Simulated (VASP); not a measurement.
# BN (F-43m) in VASP: further runs, part 2 of 2

VASP 6.6.1. Earlier steps stand in the parts before.

## Step 3: Electric field gradients, PBEsol

This run uses another cell than the first one, of 5.91 Å³/atom.

Input file INCAR:

```
PREC = Accurate
ENCUT = 520
EDIFF = 1E-8
ISMEAR = -1
SIGMA = 0.02
LREAL = F
LASPH = T
NELM = 120
ALGO = Normal
ISIF = 2
LWAVE = F
LCHARG = F
GGA = PS
LEFG = T
NBANDS = 11
GGA_COMPAT = F
```

Input file KPOINTS:

```
Automatic mesh
0
Gamma
  11 11 11
```

Input file POSCAR:

```
BN
1.0
    0.0000000000      1.8075000000      1.8075000000
    1.8075000000      0.0000000000      1.8075000000
    1.8075000000      1.8075000000      0.0000000000
B N
1 1
Direct
    0.0000000000      0.0000000000      0.0000000000
    0.7500000000      0.7500000000      0.7500000000
```

Potentials or basis: VASP PAW PBE potentials, release 64 (B, N).

Run with:

```sh
$ cat potpaw_PBE.64/B/POTCAR potpaw_PBE.64/N/POTCAR > POTCAR
$ mpirun -np 1 vasp_std > vasp.out
```

OUTCAR:

```text
PREC = Accurate
   ENCUT = 520
   EDIFF = 1E-8
   ISMEAR = -1
   LREAL = F
   LASPH = T
   NELM = 120
   ISIF = 2
   GGA = PS

 ion  position               nearest neighbor table
   1  0.000  0.000  0.000-   2 1.57   2 1.57   2 1.57   2 1.57
   2  0.750  0.750  0.750-   1 1.57   1 1.57   1 1.57   1 1.57

  LATTYP: Found a face centered cubic cell.
 ALAT       =     3.6150000000

  Lattice vectors:

 A1 = (   0.0000000000,   1.8075000000,   1.8075000000)
 A2 = (   1.8075000000,   0.0000000000,   1.8075000000)
 A3 = (   1.8075000000,   1.8075000000,   0.0000000000)

Analysis of symmetry for initial positions (statically):
=====================================================================
 Subroutine PRICEL returns:
 Original cell was already a primitive cell.

 Routine SETGRP: Setting up the symmetry group for a
 face centered cubic supercell.

 Subroutine GETGRP returns: Found 24 space group operations
 (whereof 24 operations were pure point group operations)
 out of a pool of 48 trial point group operations.

The static configuration has the point symmetry T_d .

Analysis of symmetry for dynamics (positions and initial velocities):
=====================================================================
 Subroutine PRICEL returns:
 Original cell was already a primitive cell.

 Routine SETGRP: Setting up the symmetry group for a
 face centered cubic supercell.

 Subroutine GETGRP returns: Found 24 space group operations
 (whereof 24 operations were pure point group operations)
[... 479 lines left out ...]
  band No.  band energies     occupation
      1     -10.8156      2.00000
      2       1.7872      2.00000
      3       3.5741      2.00000
      4       6.3144      2.00000
      5      17.9003      0.00000
      6      17.9559      0.00000
      7      18.3460      0.00000
      8      20.7739      0.00000
      9      28.4477      0.00000
     10      29.4622      0.00000
     11      34.0465      0.00000

 [... further k-points ...]

------------------------ aborting loop because EDIFF is reached ----------------------------------------

  FORCE on cell =-STRESS in cart. coord.  units (eV):
  Direction    XX          YY          ZZ          XY          YZ          ZX
  --------------------------------------------------------------------------------------
  -------------------------------------------------------------------------------------
  Total       -0.1734032     -0.1734032     -0.1734032      0.0000000     -0.0000000      0.0000000
  in kB      -23.5235468    -23.5235468    -23.5235468      0.0000000     -0.0000000      0.0000000
  external PRESSURE =     -23.5235468 kB  Pullay stress =       0.0000000 kB

 VOLUME and BASIS-vectors are now :
 -----------------------------------------------------------------------------
  energy-cutoff  :      520.00
  volume of cell :       11.81
      direct lattice vectors                 reciprocal lattice vectors
     0.000000000  1.807500000  1.807500000    -0.276625173  0.276625173  0.276625173
     1.807500000  0.000000000  1.807500000     0.276625173 -0.276625173  0.276625173
     1.807500000  1.807500000  0.000000000     0.276625173  0.276625173 -0.276625173

 POSITION                                       TOTAL-FORCE (eV/Angst)
 -----------------------------------------------------------------------------------
      0.00000      0.00000      0.00000         0.000000      0.000000      0.000000
      2.71125      2.71125      2.71125        -0.000000     -0.000000     -0.000000
 -----------------------------------------------------------------------------------
    total drift:                               -0.000000     -0.000000     -0.000000

  FREE ENERGIE OF THE ION-ELECTRON SYSTEM (eV)
  ---------------------------------------------------
  free  energy   TOTEN  =       -18.3465143764 eV

  energy  without entropy=      -18.3465143763  energy(sigma->0) =      -18.34651438

 Electric field gradients (V/A^2)
---------------------------------------------------------------------
 ion       V_xx      V_yy      V_zz      V_xy      V_xz      V_yz
---------------------------------------------------------------------
   1       0.000     0.000     0.000    -0.000    -0.000    -0.000
   2       0.000     0.000     0.000    -0.000    -0.000    -0.000
---------------------------------------------------------------------

 Electric field gradients after diagonalization (V/A^2)
 (convention: |V_zz| > |V_xx| > |V_yy|)
----------------------------------------------------------------------
 ion       V_xx      V_yy      V_zz     asymmetry (V_yy - V_xx)/ V_zz
----------------------------------------------------------------------
   1       0.000     0.000    -0.000       0.000
   2       0.000     0.000    -0.000       0.000
----------------------------------------------------------------------

           NMR quadrupolar parameters

 Cq : quadrupolar parameter    Cq=e*Q*V_zz/h
 eta: asymmetry parameters     (V_yy - V_xx)/ V_zz
 Q  : nuclear electric quadrupole moment in mb (millibarn)
----------------------------------------------------------------------
 ion       Cq(MHz)       eta       Q (mb)
----------------------------------------------------------------------
   1      -0.000       0.000       1.000
   2      -0.000       0.000       1.000
----------------------------------------------------------------------
```

Run time: 13 s. Hardware: 1 thread of Intel Xeon 8259CL, shared host; peak memory 0.12 GiB.

What came out:

```
Free energy                             : -18.3465 eV
Pressure                                : -2.4 GPa
Band gap on the k mesh                  : 4.38 eV (least direct gap 8.76 eV)
Largest electric field gradient by atom : under 0.05 V/Å² on every atom
```

Levels at points of the mesh, in eV from the valence-band top:
| k point | band 1 | band 2 | band 3 | band 4 | band 5 | band 6 | band 7 | band 8 | band 9 |
| --- | --- | --- | --- | --- | --- | --- | --- | --- | --- |
| (0.00, 0.00, 0.00) | -20.25 | 0.00 | 0.00 | 0.00 | 8.76 | 8.76 | 8.76 | 10.27 | 24.51 |

Caveat: the PAW data sets were made with another functional, which shifts forces and pressure a little; an odd mesh through Γ misses points on the zone boundary, where band edges can lie.
